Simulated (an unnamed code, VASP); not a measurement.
**Two plane-wave programs on TiS2**

The input INCAR:

```
SYSTEM = TiS2
  PREC = Accurate
  ENCUT = 400
  EDIFF = 1E-6
  ISMEAR = 0
  SIGMA = 0.05
  LREAL = .False.
  LASPH = .True.
  NELM = 120
  ALGO = Normal
  ISIF = 2
  LWAVE = .False.
  LCHARG = .True.
  LDIPOL = .True.
  IDIPOL = 3
  DIPOL = 0.5 0.5 0.391
  GGA = RP
  IVDW = 12
  LELF = .True.
  LVHAR = .True.
  LVACPOTAV = .True.
  NBANDS = 33
  GGA_COMPAT = .False.
  NELMDL = -8
```

File KPOINTS:

```
regular mesh
0
Gamma
  9 9 1
  0 0 0
```

File POSCAR:

```
TiS2
1.0
    3.3063494837      0.0000000000      0.0000000000
   -1.6531747418      2.8633826467      0.0000000000
    0.0000000000      0.0000000000     23.5434107970
Ti S
2 4
Direct
    0.0000000000      0.0000000000      0.2555093298
    0.6666666667      1.3333333333      0.5257798315
    0.3333333333      0.6666666667      0.3193201108
    0.3333333333      0.6666666667      0.1911362818
    0.3333333333      0.6666666667      0.5901522767
    0.3333333333      0.6666666667      0.4619675186
```

Input for the unnamed code:

```yaml
crystal:
  lattice:
    - [3.3063494837, 0.0, 0.0]
    - [-1.6531747418, 2.8633826467, 0.0]
    - [0.0, 0.0, 23.543410797]
  atoms:
    - { symbol: Ti, position: [0.0, 0.0, 0.2555093298] }
    - { symbol: S, position: [0.3333333333, 0.6666666667, 0.3193201108] }
    - { symbol: S, position: [0.3333333333, 0.6666666667, 0.1911362818] }
    - { symbol: Ti, position: [0.6666666667, 1.3333333333, 0.5257798315] }
    - { symbol: S, position: [0.3333333333, 0.6666666667, 0.5901522767] }
    - { symbol: S, position: [0.3333333333, 0.6666666667, 0.4619675186] }
kpoints:
  mp_grid: { grid: [9, 9, 1] }
hamiltonian:
  xc: rpbe
  dispersion: d3bj
scf:
  occupations: { method: gaussian, width: 0.05 }
output:
  forces: true
  eigenvalues: true
efield:
  axis: 3
  dipole_correction: true
  ramp_width: 0.04
accuracy: medium
```

Alike in both runs: task single point; functional RPBE; dispersion D3(BJ); k mesh 9 × 9 × 1; occupations gaussian, width 0.05 eV; no spin polarisation.

|  | VASP | unnamed code |
| --- | --- | --- |
| version | VASP 6.6.1 | unnamed code |
| potentials or method | VASP PAW PBE potentials, release 64 (Ti_sv, S) | scalar-relativistic, plane waves, PAW |
| plane-wave cutoff (eV) | 400 | 420 |
| valence electrons in the cell | 48 | 48 |

The unnamed code gave:

* gap on the k mesh at the Fermi level (eV): 0.49
* rms of the force components (eV/Å): 0.254

**Question.** Estimate VASP's values.

**Answer.** gap on the k mesh at the Fermi level (eV): 0.50; rms of the force components (eV/Å): 0.253.

VASP's potentials were made for PBE, not for RPBE.

Cost of the runs:

|  | unnamed code | VASP |
| --- | --- | --- |
| wall time | 5.1 s | not given |
| run on | 1 thread | 1 core |
| processor | Intel Xeon 6975P-C (Granite Rapids) | Intel Xeon 8259CL |
| launch command | `dft run input.yaml --threads 1 --pin off --max-ram 3072MiB --backend cpu --events-out ev --progress --plain --runs-dir out` | `mpirun -np 1 vasp_std > vasp.out` |

Each run was timed once on a shared host, so it is rough. A run may also have computed things that aren't shown. The unnamed code was a development build.
